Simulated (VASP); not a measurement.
# GaP (zincblende type) (F-43m) in VASP: a series of runs

Runs on GaP (zincblende type). Level: r2SCAN. Tasks: single point.

Program: VASP 6.6.1. These are calculated values, not measurements. Logs are shortened: lines on timing, memory, paths and dates and some standing lists are left out, and cuts for length are marked.

## 1. The cell of the first run

It takes space group F-43m (No. 216, cubic). Conventional cell: a = 4.698 Å, b = 4.698 Å, c = 4.698 Å, α = 90.00°, β = 90.00°, γ = 90.00°. Ga (site symmetry -43m) has 4 P at 2.03 Å within 2.7 Å. Within 2.7 Å of P (site symmetry -43m) lie 4 Ga at 2.03 Å.

## 2. Single point, r2SCAN (12.96 Å³/atom)

Input file POSCAR:

```
GaP
1.0
    0.0000000000      2.3488048234      2.3488048234
    2.3488048234      0.0000000000      2.3488048234
    2.3488048234      2.3488048234      0.0000000000
Ga P
1 1
Direct
    0.0000000000      0.0000000000      0.0000000000
    0.2500000000      0.2500000000      0.2500000000
```

Input file INCAR.step1:

```
SYSTEM = GaP
PREC = Accurate
ENCUT = 550
ISMEAR = -1
SIGMA = 0.1
LREAL = .FALSE.
LASPH = .TRUE.
NELM = 120
NBANDS = 16
GGA = PE
ALGO = Normal
EDIFF = 1E-5
LWAVE = .TRUE.
LCHARG = .FALSE.
GGA_COMPAT = .FALSE.
```

Input file INCAR.step2:

```
SYSTEM = GaP
PREC = Accurate
ENCUT = 550
EDIFF = 1E-6
ISMEAR = -1
SIGMA = 0.1
LREAL = .FALSE.
LASPH = .TRUE.
NELM = 120
ALGO = Normal
ISIF = 2
LWAVE = .FALSE.
LCHARG = .FALSE.
METAGGA = R2SCAN
LMIXTAU = .TRUE.
NBANDS = 16
ISTART = 1
GGA_COMPAT = .FALSE.
```

Input file KPOINTS:

```
regular mesh
0
G
  12 12 12
  0 0 0
```

Potentials or basis: VASP PAW PBE potentials, release 64 (Ga_d, P).

The run is started by

```console
cat potpaw_PBE.64/Ga_d/POTCAR potpaw_PBE.64/P/POTCAR > POTCAR
cp INCAR.step1 INCAR
mpirun -np 1 vasp_std > vasp.out
cp INCAR.step2 INCAR
mpirun -np 1 vasp_std > vasp.out
```

OUTCAR:

```text
SYSTEM = GaP
   PREC = Accurate
   ENCUT = 550
   EDIFF = 1E-6
   ISMEAR = -1
   LREAL = .FALSE.
   LASPH = .TRUE.
   NELM = 120
   ISIF = 2
   METAGGA = R2SCAN
   ISTART = 1

 ion  position               nearest neighbor table
   1  0.000  0.000  0.000-   2 2.03   2 2.03   2 2.03   2 2.03
   2  0.250  0.250  0.250-   1 2.03   1 2.03   1 2.03   1 2.03

  LATTYP: Found a face centered cubic cell.
 ALAT       =     4.6976096468

  Lattice vectors:

 A1 = (   0.0000000000,   2.3488048234,   2.3488048234)
 A2 = (   2.3488048234,   0.0000000000,   2.3488048234)
 A3 = (   2.3488048234,   2.3488048234,   0.0000000000)

Analysis of symmetry for initial positions (statically):
=====================================================================
 Subroutine PRICEL returns:
 Original cell was already a primitive cell.

 Routine SETGRP: Setting up the symmetry group for a
 face centered cubic supercell.

 Subroutine GETGRP returns: Found 24 space group operations
 (whereof 24 operations were pure point group operations)
 out of a pool of 48 trial point group operations.

The static configuration has the point symmetry T_d .

Analysis of symmetry for dynamics (positions and initial velocities):
=====================================================================
 Subroutine PRICEL returns:
 Original cell was already a primitive cell.

 Routine SETGRP: Setting up the symmetry group for a
 face centered cubic supercell.

 Subroutine GETGRP returns: Found 24 space group operations
 (whereof 24 operations were pure point group operations)
 out of a pool of 48 trial point group operations.

The dynamic configuration has the point symmetry T_d .

 Subroutine INISYM returns: Found 24 space group operations
 (whereof 24 operations are pure point group operations),
 and found     1 'primitive' translations

----------------------------------------------------------------------------------------

                                     Primitive cell

  volume of cell :      25.9162

  direct lattice vectors                    reciprocal lattice vectors
     0.000000000  2.348804823  2.348804823    -0.212874222  0.212874222  0.212874222
     2.348804823  0.000000000  2.348804823     0.212874222 -0.212874222  0.212874222
     2.348804823  2.348804823  0.000000000     0.212874222  0.212874222 -0.212874222

  length of vectors
     3.321711637  3.321711637  3.321711637     0.368708969  0.368708969  0.368708969

  position of ions in fractional coordinates (direct lattice)
     0.000000000  0.000000000  0.000000000
     0.250000000  0.250000000  0.250000000

  ion indices of the primitive-cell ions
   primitive index   ion index
                 1           1
                 2           2

----------------------------------------------------------------------------------------

 KPOINTS: regular mesh

Automatic generation of k-mesh.
 Grid dimensions read from file:
 generate k-points for:   12   12   12

 Generating k-lattice:

  Cartesian coordinates                     Fractional coordinates (reciprocal lattice)
    -0.017739519  0.017739519  0.017739519     0.083333333  0.000000000  0.000000000
     0.017739519 -0.017739519  0.017739519     0.000000000  0.083333333  0.000000000
     0.017739519  0.017739519 -0.017739519     0.000000000  0.000000000  0.083333333

  Length of vectors
     0.030725747  0.030725747  0.030725747

  Shift w.r.t. Gamma in fractional coordinates (k-lattice)
     0.000000000  0.000000000  0.000000000

 Subroutine IBZKPT returns following result:
 ===========================================

 Found     72 irreducible k-points:

 Following reciprocal coordinates:
            Coordinates               Weight
  0.000000  0.000000  0.000000      1.000000
  0.083333  0.000000  0.000000      8.000000
  0.166667  0.000000  0.000000      8.000000
  0.250000  0.000000  0.000000      8.000000
  0.333333  0.000000  0.000000      8.000000
  0.416667  0.000000  0.000000      8.000000
[... 16 lines left out ...]
  0.500000  0.166667  0.000000     24.000000
 -0.416667  0.166667  0.000000     24.000000
 [... further k-points ...]
   k-points           NKPTS =     72   k-points in BZ     NKDIM =     72   number of bands    NBANDS=     16
   number of dos      NEDOS =    301   number of ions     NIONS =      2
   total plane-waves  NPLWV =  21952
   dimension x,y,z NGX =    28 NGY =   28 NGZ =   28
   dimension x,y,z NGXF=    56 NGYF=   56 NGZF=   56
   ions per type =               1   1
   NGX,Y,Z   is equivalent  to a cutoff of  14.01, 14.01, 14.01 a.u.
   NGXF,Y,Z  is equivalent  to a cutoff of  28.03, 28.03, 28.03 a.u.
 SYSTEM =  GaP
   PREC   = accura    normal or accurate (medium, high low for compatibility)
   ISTART =      1    job   : 0-new  1-cont  2-samecut
   ICHARG =      0    charge: 1-file 2-atom 10-const
   ISPIN  =      1    spin polarized calculation?
   LNONCOLLINEAR =      F non collinear calculations
   LSORBIT =      F    spin-orbit coupling
   LASPH  =      T    aspherical Exc in radial PAW
   ENCUT  =  550.0 eV  40.42 Ry    6.36 a.u.   6.35  6.35  6.35*2*pi/ulx,y,z
   NELM   =    120;   NELMIN=  2; NELMDL=  0     # of ELM steps
   EDIFF  = 0.1E-05   stopping-criterion for ELM
   LREAL  =      F    real-space projection
   EDIFFG = 0.1E-04   stopping-criterion for IOM
   NSW    =      0    number of steps for IOM
   IBRION =     -1    ionic relax: 0-MD 1-quasi-New 2-CG
   NFREE  =      0    steps in history (QN), initial steepest desc. (CG)
   ISIF   =      2    stress and relaxation
   ISYM   =      2    0-nonsym 1-usesym 2-fastsym
   POTIM  = 0.5000    time-step for ionic-motion
   TEBEG  =    0.0;   TEEND  =   0.0 temperature during run
   PSTRESS=    0.0 pullay stress
   NELECT =      18.0000    total number of electrons
   NUPDOWN=      -1.0000    fix difference up-down
   EMIN   =  10.00;   EMAX   =-10.00  energy-range for DOS
   EFERMI =   0.00;   METHOD = LEGACY
   ISMEAR =    -1;   SIGMA  =   0.10  broadening in eV -4-tet -1-fermi 0-gaus
   EFERMI_NEDOS =   21; number of points for ismear=-14 and -15
   IALGO  =     38    algorithm
   IMIX   =      4    mixing-type and parameters
     AMIX     =   0.40;   BMIX     =  1.00
     AMIX_MAG =   1.60;   BMIX_MAG =  1.00
  volume/ion in A,a.u.               =      12.96        87.45
  Fermi-wavevector in a.u.,A,eV,Ry     =   1.449802  2.739729 28.598443  2.101926
  Thomas-Fermi vector in A             =   2.567487
   LORBIT       =      0    0 simple, 1 ext, 2 COOP (PROOUT), +10 PAW based schemes
   METAGGA = R2SCAN    functional components
   LHFCALC =     F    Hartree Fock is set to
   AEXX    =    0.0000 exact exchange contribution
   IVDW    =     0    specifies the selected vdW correction
   LEPSILON=     F    determine dielectric tensor
   LRPA    =     F    only Hartree local field effects (RPA)
 non-spin polarized calculation
  energy-cutoff  :      550.00
  volume of cell :       25.92
 maximum number of plane-waves:       769
 NGX is ok and might be reduce to    28

 number of electron      18.0000004 magnetization

 Free energy of the ion-electron system (eV)
  ---------------------------------------------------
  ext. energy  EPLUGINS =         0.00000000
  ---------------------------------------------------
  free energy    TOTEN  =       -18.36336780 eV

  energy without entropy =      -18.36286296  energy(sigma->0) =      -18.36311538

 E-fermi :  10.6611     XC(G=0): -12.9254

 val. band max:       10.4053894411   @ k =   0.0000   0.0000   0.0000
 cond. band min:      10.9765437089   @ k =   0.5000   0.5000   0.0000
 fundamental gap:      0.5711542678
 Fermi energy:        10.6610753186

 k-point     1 :       0.0000    0.0000    0.0000
  band No.  band energies     occupation
      1      -7.1947      2.00000
      2      -6.4399      2.00000
      3      -6.4399      2.00000
      4      -6.4399      2.00000
      5      -6.0891      2.00000
      6      -6.0891      2.00000
[... 8 lines left out ...]
     15      21.0222      0.00000
     16      22.3346      0.00000

 k-point     2 :       0.0833    0.0000    0.0000
  band No.  band energies     occupation
      1      -7.1105      2.00000
      2      -6.4315      2.00000
      3      -6.4315      2.00000
      4      -6.3907      2.00000
      5      -6.0897      2.00000
      6      -6.0897      2.00000
[... 8 lines left out ...]
     15      20.4832      0.00000
     16      22.8229      0.00000

 k-point     3 :       0.1667    0.0000    0.0000
  band No.  band energies     occupation
      1      -6.9501      2.00000
      2      -6.4098      2.00000
      3      -6.4098      2.00000
      4      -6.1516      2.00000
      5      -6.0898      2.00000
      6      -6.0898      2.00000
[... 8 lines left out ...]
     15      19.8138      0.00000
     16      22.9717      0.00000

 k-point     4 :       0.2500    0.0000    0.0000
  band No.  band energies     occupation
      1      -6.8716      2.00000
      2      -6.3843      2.00000
      3      -6.3843      2.00000
      4      -6.0852      2.00000
      5      -6.0852      2.00000
      6      -5.5684      2.00000
[... 8 lines left out ...]
     15      19.9807      0.00000
     16      22.7794      0.00000
[... 324 lines left out ...]
 k-point    22 :       0.4167    0.1667    0.0000
  band No.  band energies     occupation
      1      -6.8366      2.00000
      2      -6.3385      2.00000
      3      -6.3100      2.00000
      4      -6.1461      2.00000
      5      -6.0416      2.00000
      6      -3.8945      2.00000
[... 8 lines left out ...]
     15      23.7702      0.00000
     16      26.1825      0.00000

 k-point    23 :       0.5000    0.1667    0.0000
  band No.  band energies     occupation
      1      -6.8407      2.00000
      2      -6.3382      2.00000
      3      -6.3049      2.00000
      4      -6.1196      2.00000
      5      -6.0469      2.00000
      6      -2.8868      2.00000
[... 8 lines left out ...]
     15      23.9980      0.00000
     16      26.8611      0.00000

 k-point    24 :      -0.4167    0.1667    0.0000
  band No.  band energies     occupation
      1      -6.8400      2.00000
      2      -6.3404      2.00000
      3      -6.3079      2.00000
      4      -6.0972      2.00000
      5      -6.0646      2.00000
      6      -2.6580      2.00000
[... 8 lines left out ...]
     15      22.8148      0.00000
     16      25.7275      0.00000

 [... further k-points ...]

------------------------ aborting loop because EDIFF is reached ----------------------------------------

  FORCE on cell =-STRESS in cart. coord.  units (eV):
  Direction    XX          YY          ZZ          XY          YZ          ZX
  --------------------------------------------------------------------------------------
  -------------------------------------------------------------------------------------
  Total       16.1538688     16.1538688     16.1538688      0.0000000     -0.0000000      0.0000000
  in kB      998.6569953    998.6569953    998.6569953      0.0000000     -0.0000000      0.0000000
  external PRESSURE =     998.6569953 kB  Pullay stress =       0.0000000 kB

 VOLUME and BASIS-vectors are now :
 -----------------------------------------------------------------------------
  energy-cutoff  :      550.00
  volume of cell :       25.92
      direct lattice vectors                 reciprocal lattice vectors
     0.000000000  2.348804823  2.348804823    -0.212874222  0.212874222  0.212874222
     2.348804823  0.000000000  2.348804823     0.212874222 -0.212874222  0.212874222
     2.348804823  2.348804823  0.000000000     0.212874222  0.212874222 -0.212874222

 POSITION                                       TOTAL-FORCE (eV/Angst)
 -----------------------------------------------------------------------------------
      0.00000      0.00000      0.00000        -0.000000     -0.000000      0.000000
      1.17440      1.17440      1.17440         0.000000      0.000000     -0.000000
 -----------------------------------------------------------------------------------
    total drift:                                0.000000      0.000000      0.000000

  FREE ENERGIE OF THE ION-ELECTRON SYSTEM (eV)
  ---------------------------------------------------
  free  energy   TOTEN  =       -18.3633677962 eV

  energy  without entropy=      -18.3628629632  energy(sigma->0) =      -18.36311538
```

It took 2.9 min on 1 thread of Intel Xeon (Emerald Rapids), shared host; peak memory 0.19 GiB.

Results:

```
Free energy            : -18.3634 eV
Pressure               : 99.9 GPa
Band gap on the k mesh : 0.57 eV (least direct gap 3.54 eV)
```

Caveat: the cell stands under pressure; semilocal functionals underestimate gaps, and a narrow one can read as zero; the PAW data sets were made with another functional, which shifts forces and pressure a little.

## 3. Single point, r2SCAN

This run uses another cell than the first one, of 20.25 Å³/atom.

Input file POSCAR:

```
GaP
1.0
    0.0000000000      2.7255465601      2.7255465601
    2.7255465601      0.0000000000      2.7255465601
    2.7255465601      2.7255465601      0.0000000000
Ga P
1 1
Direct
    0.0000000000      0.0000000000      0.0000000000
    0.2500000000      0.2500000000      0.2500000000
```

Input file INCAR.step1:

```
SYSTEM = GaP
ALGO = Normal ; EDIFF = 1E-5
ENCUT = 550 ; GGA = PE
GGA_COMPAT = .FALSE. ; ISMEAR = -1
LASPH = .TRUE. ; LCHARG = .FALSE.
LREAL = .FALSE. ; LWAVE = .TRUE.
NBANDS = 16 ; NELM = 120
PREC = Accurate ; SIGMA = 0.1
```

Input file INCAR.step2:

```
SYSTEM = GaP
ALGO = Normal ; EDIFF = 1E-6
ENCUT = 550 ; GGA_COMPAT = .FALSE.
ISIF = 2 ; ISMEAR = -1
ISTART = 1 ; LASPH = .TRUE.
LCHARG = .TRUE. ; LELF = .TRUE.
LMIXTAU = .TRUE. ; LREAL = .FALSE.
LVHAR = .TRUE. ; LWAVE = .FALSE.
METAGGA = R2SCAN ; NBANDS = 16
NELM = 120 ; PREC = Accurate
SIGMA = 0.1
```

Input file KPOINTS:

```
k-points
0
G
  12 12 12
  0 0 0
```

Potentials or basis: VASP PAW PBE potentials, release 64 (Ga_d, P).

The run is started by

```console
cat potpaw_PBE.64/Ga_d/POTCAR potpaw_PBE.64/P/POTCAR > POTCAR
cp INCAR.step1 INCAR
mpirun -np 1 vasp_std > vasp.out
cp INCAR.step2 INCAR
mpirun -np 1 vasp_std > vasp.out
```

It took 5.2 min on 1 thread of Intel Xeon 8481C, shared host; peak memory 0.2 GiB.

Results (log left out):

```
Free energy            : -21.4649 eV
Pressure               : -0.1 GPa
Band gap on the k mesh : 1.85 eV (least direct gap 2.34 eV)
```

Levels at points of the mesh, in eV from the valence-band top:
| k point | band 6 | band 7 | band 8 | band 9 | band 10 | band 11 | band 12 | band 13 |
| --- | --- | --- | --- | --- | --- | --- | --- | --- |
| (0.00, 0.00, 0.00) | -13.02 | 0.00 | 0.00 | 0.00 | 2.34 | 4.19 | 4.19 | 4.19 |
| (0.50, 0.00, 0.00) | -10.86 | -6.84 | -1.17 | -1.17 | 2.04 | 5.06 | 5.06 | 8.83 |
| (0.50, 0.50, 0.00) | -9.92 | -6.95 | -2.80 | -2.80 | 1.91 | 2.10 | 11.35 | 11.35 |

Caveat: the PAW data sets were made with another functional, which shifts forces and pressure a little.

(Continued in part 2 of 2.)
